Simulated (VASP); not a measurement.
Input of a VASP 6.6.1 run:

Contents of INCAR:

```
PREC     = Accurate       # precision mode
ENCUT    = 520            # plane-wave cutoff, eV
EDIFF    = 1E-7           # SCF threshold, eV
ISMEAR   = 0              # smearing method
SIGMA    = 0.05           # smearing width, eV
LREAL    = False          # projectors in reciprocal space
LASPH    = True           # aspherical terms in the spheres
NELM     = 60             # most SCF steps
ALGO     = Normal         # electronic algorithm
ISIF     = 2              # what is computed and relaxed
LWAVE    = False          # write WAVECAR
LCHARG   = False          # write CHGCAR
GGA      = PS             # functional
NBANDS   = 28             # bands
```

File KPOINTS:

```
Automatic mesh
0
Gamma
  6 6 8
```

File POSCAR:

```
PbSe
1.0
    5.2088318050      0.0000000000      0.0000000000
    0.0000000000      5.2088318050      0.0000000000
    0.0000000000      0.0000000000      3.8874186351
Pb Se
2 2
Direct
    0.5000000000      0.0000000000      0.3649011108
    0.0000000000      0.5000000000      0.6350988892
    0.0000000000      0.0000000000      0.0000000000
    0.5000000000      0.5000000000      0.0000000000
```

Potentials or basis: VASP PAW PBE potentials, release 64 (Pb_d, Se).

The run is started by

```bash
$ cat potpaw_PBE.64/Pb_d/POTCAR potpaw_PBE.64/Se/POTCAR > POTCAR
$ mpirun -np 1 vasp_std > vasp.out
```

Q: Predict the band gap on the k mesh.

A: 0.03 eV (least direct gap 0.49 eV).

Q: Predict the largest force.

A: 0.009 eV/Å.

Forces in eV/Å, atoms in the order of the input:
```
Pb   0.000  0.000  0.009
Pb   0.000  0.000 -0.009
Se   0.000  0.000  0.000
Se   0.000  0.000  0.000
```

Caveat: the PAW data sets were made with another functional, which shifts forces and pressure a little; spin-orbit coupling is left out, which moves the levels of the heavy elements. A k mesh can miss the band edges.

Run time: the PBEsol single point behind this (4 atoms in its input) needed 1.9 min (wall time) on one MPI rank of Intel Xeon Platinum 8488C (Sapphire Rapids). The host was shared with other jobs, which can slow a run.
